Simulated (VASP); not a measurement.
Crystal: Er3Se.

```xyz
4
Lattice="3.6543 0.0000 0.0000 0.0000 3.6543 0.0000 0.0000 0.0000 9.5432" Properties=species:S:1:pos:R:3 pbc="T T T"
Er    1.8272    1.8272    7.3049
Er    0.0000    0.0000    4.7716
Er    1.8272    1.8272    2.2384
Se    0.0000    0.0000    0.0000
```

The cell was generated, and may not be a known phase.

```yaml
Program: VASP 6.6.1
Task: relaxation of cell and atoms
Functional: PBE
Potentials_or_basis: VASP PAW PBE potentials, release 64 (Er_3, Se), 4f in core
Cutoff: 500 eV
k_mesh: 6 × 6 × 2
Occupations: gaussian, width 0.1 eV
Spin: no spin polarisation
```

At the start: pressure -6.1 GPa; volume 31.86 Å³/atom.

Q: Where does the relaxation end?

A: Over 10 steps the energy falls by 221.0 meV/atom and the volume is 26.78 Å³/atom (-15.9 %); space group P4/mmm (No. 123, to 0.1 Å) before and after.

The path:
```tsv
step	energy change (eV)	largest force (eV/Å)	pressure (GPa)	volume (Å³)
1	0.0000	1.1359	-6.06	127.44
2	-0.6588	1.1046	1.00	106.35
3	-0.6647	1.0864	1.91	104.54
4	-0.8329	0.5583	0.91	105.50
5	-0.8599	0.1158	-0.10	106.42
6	-0.8704	0.1224	0.19	106.13
7	-0.8752	0.1077	0.00	106.70
8	-0.8812	0.0663	-0.48	108.01
9	-0.8839	0.0414	-0.11	107.39
10	-0.8841	0.0302	0.04	107.13
```

Final structure:
```
Er Se
1.0
     3.57658    0.00000    0.00000
     0.00000    3.57658    0.00000
     0.00000    0.00000    8.37506
Er Se
3 1
Direct
  0.50000 0.50000 0.78892
  0.00000 0.00000 0.50000
  0.50000 0.50000 0.21108
  0.00000 0.00000 0.00000
```

Caveat: the volume moved by over 15 % at a fixed basis, so the end points are rough; the run has no spin polarisation.

Timing: the PBE cell relaxation behind this (4 atoms in its input) took 6.8 min on one MPI rank of AMD EPYC 7R43 (Zen 3). Launch command: `mpirun -np 1 vasp_std > vasp.out`. The host was shared, so the time is rough.
